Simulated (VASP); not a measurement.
# MnSi in VASP: single point with PBE

Aim: the single point of MnSi with PBE.

All numbers are computed with VASP 6.6.1; they aren't measurements. Logs are shortened: lines on timing, memory, paths and dates and some standing lists are left out, and cuts for length are marked.

## 1. The cell of the first run

The cell holds a slab with vacuum, 24 atoms: a = 4.498 Å, b = 4.498 Å, c = 27.260 Å, α = 90.00°, β = 90.00°, γ = 90.00°.

## 2. Single point, PBE

The input, INCAR:

```
SYSTEM = MnSi
PREC = Accurate
ENCUT = 400
EDIFF = 1E-6
ISMEAR = 0
SIGMA = 0.1
LREAL = .False.
LASPH = .True.
NELM = 120
ALGO = Normal
ISIF = 2
LWAVE = .False.
LCHARG = .False.
LDIPOL = .True.
IDIPOL = 3
DIPOL = 0.5 0.5 0.500
GGA = PE
NBANDS = 120
GGA_COMPAT = .False.
NELMDL = -8
```

The input, KPOINTS:

```
Automatic mesh
0
Gamma
  8 8 1
  0 0 0
```

The input, POSCAR:

```
MnSi
1.0
    4.4976971732      0.0000000000      0.0000000000
    0.0000000000      4.4976971732      0.0000000000
    0.0000000000      0.0000000000     27.2595630626
Mn Si
12 12
Direct
    0.1565955534      0.5879946507      0.2864239736
    0.8544709789      0.1485663027      0.3106710087
    0.3588730781      0.3742608293      0.3552849800
    0.6336449729      0.8620003026      0.3951958930
    0.1349186770      0.6345280226      0.4393734255
    0.8640562413      0.1381148841      0.4770987769
    0.3640562240      0.3618851046      0.5229012242
    0.6349187101      0.8654719562      0.5606265684
    0.1336449849      0.6379997037      0.6048041013
    0.8588730376      0.1257391654      0.6447150201
    0.3544709256      0.3514337229      0.6893289976
    0.6565955051      0.9120053583      0.7135760249
    0.3465768540      0.0845167758      0.2769032866
    0.6640565998      0.6664705449      0.3054635046
    0.1473657074      0.8646140902      0.3624154188
    0.8383750011      0.3465351930      0.3911328217
    0.3479753712      0.1561686218      0.4432868165
    0.6530910713      0.6563241579      0.4747604293
    0.1530910825      0.8436758386      0.5252395672
    0.8479753885      0.3438313669      0.5567131852
    0.3383749926      0.1534647854      0.6088671763
    0.6473657165      0.6353859273      0.6375845816
    0.1640565337      0.8335294835      0.6945365020
    0.8465767927      0.4154832116      0.7230967160
```

Potentials or basis: VASP PAW PBE potentials, release 64 (Mn_pv, Si).

Launch:

```sh
$ cat potpaw_PBE.64/Mn_pv/POTCAR potpaw_PBE.64/Si/POTCAR > POTCAR
$ mpirun -np 1 vasp_std > vasp.out
```

OUTCAR:

```text
SYSTEM = MnSi
   PREC = Accurate
   ENCUT = 400
   EDIFF = 1E-6
   ISMEAR = 0
   LREAL = .False.
   LASPH = .True.
   NELM = 120
   ISIF = 2
   GGA = PE
   NELMDL = -8

 ion  position               nearest neighbor table
   1  0.157  0.588  0.286-   3 2.30  14 2.30  14 2.37  13 2.41  15 2.42  13 2.43   2 2.49   2 2.94

   2  0.854  0.149  0.311-  15 2.31  14 2.34  16 2.37  13 2.41  13 2.48  14 2.49   1 2.49   3 2.73
                             3 2.77   4 2.82   1 2.94
   3  0.359  0.374  0.355-   1 2.30  14 2.34  16 2.37  15 2.41  15 2.49  13 2.50  16 2.54  17 2.59
                             2 2.73   4 2.74   5 2.76   2 2.77   4 2.83
   4  0.634  0.862  0.395-  17 2.26  18 2.36  15 2.36  16 2.37  15 2.48  16 2.50  14 2.60   3 2.74
                             5 2.74   5 2.75   6 2.76   2 2.82   3 2.83
   5  0.135  0.635  0.439-  16 2.28  15 2.34  17 2.36  18 2.37  19 2.52  18 2.52  17 2.54   6 2.74
                             4 2.74   4 2.75   3 2.76   6 2.77   7 2.78
   6  0.864  0.138  0.477-  19 2.27  20 2.36  17 2.37  18 2.37  17 2.50  18 2.52  16 2.53   5 2.74
                             4 2.76   7 2.76   7 2.76   5 2.77   8 2.78
   7  0.364  0.362  0.523-  18 2.27  17 2.36  20 2.37  19 2.37  20 2.50  19 2.52  21 2.53   8 2.74
                             9 2.76   6 2.76   6 2.76   8 2.77   5 2.78
   8  0.635  0.865  0.561-  21 2.28  22 2.34  20 2.36  19 2.37  18 2.52  19 2.52  20 2.54   7 2.74
                             9 2.74   9 2.75  10 2.76   7 2.77   6 2.78
   9  0.134  0.638  0.605-  20 2.26  19 2.36  22 2.36  21 2.37  22 2.48  21 2.50  23 2.60  10 2.74
[... 16 lines left out ...]
                            16 2.76  18 2.77  18 2.77  19 2.78  16 2.83
  18  0.653  0.656  0.475-   7 2.27   4 2.36   6 2.37   5 2.37   6 2.52   8 2.52   5 2.52  19 2.77
                            19 2.77  17 2.77  17 2.77  20 2.78  16 2.80
  19  0.153  0.844  0.525-   6 2.27   9 2.36   7 2.37   8 2.37   7 2.52   5 2.52   8 2.52  18 2.77
                            18 2.77  20 2.77  20 2.77  17 2.78  21 2.80
  20  0.848  0.344  0.557-   9 2.26   8 2.36   6 2.36   7 2.37   7 2.50   8 2.54  10 2.59  22 2.72
                            21 2.76  19 2.77  19 2.77  18 2.78  21 2.83
  21  0.338  0.153  0.609-   8 2.28  11 2.37   9 2.37  10 2.37   9 2.50   7 2.53  10 2.54  22 2.69
                            20 2.76  19 2.80  22 2.82  20 2.83  23 2.85
  22  0.647  0.635  0.638-  11 2.31   8 2.34   9 2.36  10 2.41  12 2.42   9 2.48  10 2.49  24 2.69
                            21 2.69  20 2.72  23 2.82  21 2.82  23 2.93
  23  0.164  0.834  0.695-  12 2.30  11 2.34  10 2.34  12 2.37  11 2.49  24 2.49   9 2.60  22 2.82
                            21 2.85  22 2.93  24 3.08
  24  0.847  0.415  0.723-  12 2.41  11 2.41  12 2.43  11 2.48  23 2.49  10 2.50  22 2.69  23 3.08

  LATTYP: Found a simple tetragonal cell.
 ALAT       =     4.4976971732
 C/A-ratio  =     6.0607822210

  Lattice vectors:

 A1 = (   4.4976971732,   0.0000000000,   0.0000000000)
 A2 = (   0.0000000000,   4.4976971732,   0.0000000000)
 A3 = (   0.0000000000,   0.0000000000,  27.2595630626)
[... 194 lines left out ...]
  Fermi-wavevector in a.u.,A,eV,Ry     =   1.175218  2.220840 18.791516  1.381137
  Thomas-Fermi vector in A             =   2.311602
   LORBIT       =      0    0 simple, 1 ext, 2 COOP (PROOUT), +10 PAW based schemes
   GGA     = PE    functional components
   LHFCALC =     F    Hartree Fock is set to
   AEXX    =    0.0000 exact exchange contribution
   IVDW    =     0    specifies the selected vdW correction
   LEPSILON=     F    determine dielectric tensor
   LRPA    =     F    only Hartree local field effects (RPA)
 non-spin polarized calculation
 Gauss-broadening in eV      SIGMA  =   0.10
  energy-cutoff  :      400.00
  volume of cell :      551.44
 maximum number of plane-waves:     10089
 NGX is ok and might be reduce to    30

 dipolmoment           0.000000      0.000000     -0.000000 electrons x Angstroem

 number of electron     203.9999925 magnetization

 dipolmoment           0.000000      0.000000      0.000010 electrons x Angstroem

 Free energy of the ion-electron system (eV)
  ---------------------------------------------------
  ext. energy  EPLUGINS =         0.00000000
  ---------------------------------------------------
  free energy    TOTEN  =      -177.35722001 eV

  energy without entropy =     -177.19463481  energy(sigma->0) =     -177.27592741

 E-fermi :   3.3350     XC(G=0):  -7.1381

 val. band max:        3.3330405100   @ k =  -0.1250   0.5000   0.0000
 cond. band min:       3.3376001707   @ k =  -0.1250   0.3750   0.0000
 fundamental gap:      0.0045596607
 Fermi energy:         3.3350271971

 k-point     1 :       0.0000    0.0000    0.0000
  band No.  band energies     occupation
      1     -44.8764      2.00000
      2     -44.8763      2.00000
      3     -44.6019      2.00000
      4     -44.6018      2.00000
      5     -44.5123      2.00000
      6     -44.5122      2.00000
[... 2797 lines left out ...]
    113       4.3190      0.00000
    114       4.4285      0.00000

 [... further k-points ...]

 [bands above 114 left out]

------------------------ aborting loop because EDIFF is reached ----------------------------------------

 vacuum level on the upper side and lower side of the slab       (xc-potential included)        -0.153        -0.153

  FORCE on cell =-STRESS in cart. coord.  units (eV):
  Direction    XX          YY          ZZ          XY          YZ          ZX
  --------------------------------------------------------------------------------------
  -------------------------------------------------------------------------------------
  Total       -2.2966428     -7.5854392     -1.3874608      0.0000000      0.0163642      0.0000000
  in kB       -6.6727481    -22.0390060     -4.0311781      0.0000000      0.0475452      0.0000000
  external PRESSURE =     -10.9143107 kB  Pullay stress =       0.0000000 kB

 VOLUME and BASIS-vectors are now :
 -----------------------------------------------------------------------------
  energy-cutoff  :      400.00
  volume of cell :      551.44
      direct lattice vectors                 reciprocal lattice vectors
     4.497697173  0.000000000  0.000000000     0.222336000  0.000000000  0.000000000
     0.000000000  4.497697173  0.000000000     0.000000000  0.222336000  0.000000000
     0.000000000  0.000000000 27.259563063     0.000000000  0.000000000  0.036684374

 POSITION                                       TOTAL-FORCE (eV/Angst)
 -----------------------------------------------------------------------------------
      0.70432      2.64462      7.80779         0.004509      0.003339     -0.037030
      3.84315      0.66821      8.46876        -0.009891      0.008181     -0.008594
      1.61410      1.68331      9.68491        -0.002533     -0.016976      0.017249
      2.84994      3.87702     10.77287         0.011999     -0.013918      0.000438
      0.60682      2.85391     11.97713         0.008243      0.009735      0.010356
      3.88626      0.62120     13.00550        -0.009754      0.008933     -0.009304
[... 16 lines left out ...]
      0.73788      3.74896     18.93276         0.002027     -0.007489     -0.006029
      3.80765      1.86872     19.71130        -0.000581      0.006993     -0.014116
 -----------------------------------------------------------------------------------
    total drift:                                0.004202      0.000448      0.002142

  FREE ENERGIE OF THE ION-ELECTRON SYSTEM (eV)
  ---------------------------------------------------
  free  energy   TOTEN  =      -177.3572200146 eV

  energy  without entropy=     -177.1946348099  energy(sigma->0) =     -177.27592741

 vacuum level on the upper side and lower side of the slab         7.755         7.755
```

OSZICAR:

```text
N       E                     dE             d eps       ncg     rms          rms(c)
DAV:   1     0.196521396989E+04    0.19652E+04   -0.10485E+05  7536   0.146E+03
DAV:   2    -0.338729294250E+02   -0.19991E+04   -0.19368E+04  6240   0.446E+02
DAV:   3    -0.199397547508E+03   -0.16552E+03   -0.15998E+03  7968   0.138E+02
[... 33 lines left out ...]
DAV:  37    -0.177357213830E+03   -0.12144E-04   -0.58269E-07  3760   0.328E-03    0.263E-03
DAV:  38    -0.177357216046E+03   -0.22158E-05   -0.17539E-07  3384   0.122E-03    0.244E-03
DAV:  39    -0.177357218148E+03   -0.21020E-05   -0.10410E-07  3440   0.902E-04    0.181E-03
DAV:  40    -0.177357219718E+03   -0.15709E-05   -0.99657E-08  3376   0.670E-04    0.142E-03
DAV:  41    -0.177357220015E+03   -0.29617E-06   -0.32687E-08  3288   0.450E-04
   1 F= -.17735722E+03 E0= -.17727593E+03  d E =-.162585E+00
```

Wall time 63 min (1 thread of Oxide Virtual Turin-like, shared host); peak memory 0.86 GiB.

What came out:

| Item | Value |
| --- | --- |
| Free energy | -177.3572 eV |
| Largest force | 0.037 eV/Å |
| Band gap on the k mesh | zero (bands 102 and 103 overlap by 0.32 eV) |

Forces on the atoms (eV/Å):
```
Mn   0.005  0.003 -0.037
Mn  -0.010  0.008 -0.009
Mn  -0.003 -0.017  0.017
Mn   0.012 -0.014  0.000
Mn   0.008  0.010  0.010
Mn  -0.010  0.009 -0.009
Mn  -0.010 -0.009  0.009
Mn   0.008 -0.010 -0.010
Mn   0.012  0.014  0.000
Mn  -0.003  0.017 -0.017
Mn  -0.010 -0.008  0.009
Mn   0.005 -0.003  0.037
Si  -0.001 -0.007  0.014
Si   0.002  0.007  0.006
Si   0.000  0.002  0.000
Si  -0.002  0.005  0.002
Si   0.000  0.003  0.002
Si  -0.001 -0.001 -0.001
Si  -0.001  0.001  0.001
Si   0.000 -0.003 -0.002
Si  -0.002 -0.005 -0.002
Si   0.000 -0.002  0.000
Si   0.002 -0.007 -0.006
Si  -0.001  0.007 -0.014
```

Caveat: the run has no spin polarisation. Spin polarisation is off, so any magnetic state and its effect on volume and gap are missing.
